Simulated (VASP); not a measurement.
**H (a cell with a defect): single point with PBE**

H (a cell with a defect):

```
H
1.0
    -7.41947    0.00000   -4.57113
     7.41947    0.00000   -4.57113
     0.00000   -7.41947    4.57113
H
33
Direct
  0.30121 0.03650 0.73895
  0.27418 0.26604 0.47569
  0.04438 0.29438 0.76997
  0.27441 0.52441 0.23003
  0.31337 0.78079 0.00000
  0.01604 0.52418 0.47569
  0.04755 0.81226 0.26105
  0.12440 0.03156 0.00000
  0.78650 0.55121 0.73895
  0.79849 0.79035 0.52431
  0.78570 0.03570 0.31803
  0.78156 0.37440 0.00000
  0.46767 0.71767 0.68197
  0.54035 0.04849 0.52431
  0.56226 0.29755 0.26105
  0.53079 0.56337 0.00000
  0.70151 0.47582 0.74186
  0.71350 0.70245 0.51471
  0.37560 0.62560 0.65716
  0.71844 0.96844 0.34284
  0.71430 0.28233 0.00000
  0.45245 0.96350 0.51471
  0.48396 0.20965 0.25814
  0.45562 0.47559 0.00000
  0.22582 0.95151 0.74186
  0.19879 0.18774 0.48529
  0.18663 0.43663 0.21742
  0.22559 0.70562 0.00000
  0.96921 0.21921 0.78258
  0.93774 0.44879 0.48529
  0.95965 0.73396 0.25814
  0.03233 0.96430 0.00000
  0.75000 0.00000 0.00000
```

This cell differs from its parent crystal: with an interstitial atom, then relaxed in part.

```yaml
Program: VASP 6.6.1
Task: single point
Functional: PBE
Potentials_or_basis: VASP PAW PBE potentials, release 64 (H)
Cutoff: 520 eV
k_mesh: 2 × 2 × 2, shifted
Occupations: gaussian, width 0.01 eV
Spin: collinear spin
Dipole_correction: no
Further_INCAR_settings: LREAL = Auto; ALGO = Normal; EDIFF = 1e-06; NBANDS = 42
```

The pressure is -0.1 GPa, the largest force is 0.036 eV/Å and the band gap on the k mesh is 5.59 eV. The net moment is 1.00 μB per cell. The site moments are H +0.00, +0.38 (each value once) μB and the valence electrons inside the program's atomic spheres are H 0.64, 0.38 (each value once).

Forces on the atoms (eV/Å):
```
H    0.001  0.000 -0.006
H    0.000  0.001 -0.006
H    0.000  0.001  0.018
H    0.000 -0.001  0.018
H    0.002  0.000  0.017
H    0.000  0.001 -0.006
H   -0.001  0.000 -0.006
H    0.008  0.000  0.035
H   -0.001  0.000 -0.006
H    0.000 -0.001 -0.006
H    0.000 -0.008  0.032
H   -0.008  0.000  0.035
H    0.000  0.008  0.032
H    0.000 -0.001 -0.006
H    0.001  0.000 -0.006
H   -0.002  0.000  0.017
H    0.001  0.000  0.006
H    0.000  0.001  0.006
H    0.000 -0.008 -0.035
H    0.000  0.008 -0.035
H    0.008  0.000 -0.032
H    0.000  0.001  0.006
H   -0.001  0.000  0.006
H   -0.001  0.000 -0.018
H   -0.001  0.000  0.006
H    0.000 -0.001  0.006
H    0.000 -0.002 -0.017
H    0.001  0.000 -0.018
H    0.000  0.002 -0.017
H    0.000 -0.001  0.006
H    0.001  0.000  0.006
H   -0.008  0.000 -0.032
H    0.000  0.000  0.000
```

Levels at points of the mesh, in eV from the valence-band top:
Spin up:
| k point | band 15 | band 16 | band 17 | band 18 | band 19 | band 20 |
| --- | --- | --- | --- | --- | --- | --- |
| (0.25, 0.25, 0.25) | -2.49 | -2.49 | 0.00 | 7.53 | 7.53 | 7.53 |
Spin down:
```tsv
k point	band 12	band 13	band 14	band 15	band 16	band 17	band 18	band 19	band 20	band 21
(0.25, 0.25, 0.25)	-2.62	-2.49	-2.49	-2.49	-2.47	5.66	7.56	7.56	7.57	7.80
```

Run time: 11 min on 1 thread of Intel(R) Xeon(R) Platinum 8375C CPU @ 2.90GHz (Ice Lake) (shared host), peak memory 0.87 GiB.

Caveat: the cell differs from its parent crystal (with an interstitial atom, then relaxed in part).
